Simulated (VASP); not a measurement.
Input of a VASP 6.6.1 run:

Contents of INCAR:

```
SYSTEM = Si5Ni
  ALGO = Normal
  EDIFF = 1E-6
  ENCUT = 520
  GGA = CA
  ISIF = 2
  ISMEAR = 0
  LASPH = .True.
  LCHARG = .False.
  LREAL = .False.
  LWAVE = .False.
  NBANDS = 42
  NELM = 60
  PREC = Accurate
  SIGMA = 0.1
```

The input KPOINTS:

```
k-points
0
Gamma
  9 9 2
  0 0 0
```

Contents of POSCAR:

```
Si5Ni
1.0
    3.8197500149      0.0000000000      0.0000000000
   -1.9098750075      3.3080005490      0.0000000000
    0.0000000000      0.0000000000     16.1515226563
Si Ni
10 2
Direct
    0.3333333333      0.6666666667      0.0309568336
    0.0000000000      1.0000000000      0.0792311186
    0.0000000000      1.0000000000      0.2240539734
   -0.3333333333      1.3333333333      0.2723282583
   -0.3333333333      1.3333333333      0.4171511131
   -0.6666666667      1.6666666667      0.4654253980
   -0.6666666667      1.6666666667      0.6065885595
   -0.3335783096      1.3335783096      0.6999535008
   -1.0011727524      2.0011727524      0.7964287309
   -0.6680843953      1.6680843953      0.8897936722
   -1.0001224881      1.0001224881      0.6532710301
   -1.3346285738      1.3346285739      0.8431112016
```

Potentials or basis: VASP PAW LDA potentials, release 64 (Si, Ni).

The run is started by

```sh
$ cat potpaw_LDA.64/Si/POTCAR potpaw_LDA.64/Ni/POTCAR > POTCAR
$ mpirun -np 1 vasp_std > vasp.out
```

Problem. Predict the pressure.

Solution. -2.5 GPa.

Problem. Estimate the largest force.

Solution. 0.888 eV/Å.

Problem. Estimate the band gap on the k mesh.

Solution. Zero (bands 30 and 31 overlap by 2.43 eV).

Stress tensor (GPa, compression positive):
```
-3.44  0.01  0.02
 0.01 -3.43 -0.01
 0.02 -0.01 -0.62
```

Spin polarisation is off, so any magnetic state and its effect on volume and gap are missing.

The LDA single point behind this (12 atoms in its input) took 8.9 min on one MPI rank of Intel Xeon 8481C. The host was shared with other jobs, which can slow a run.
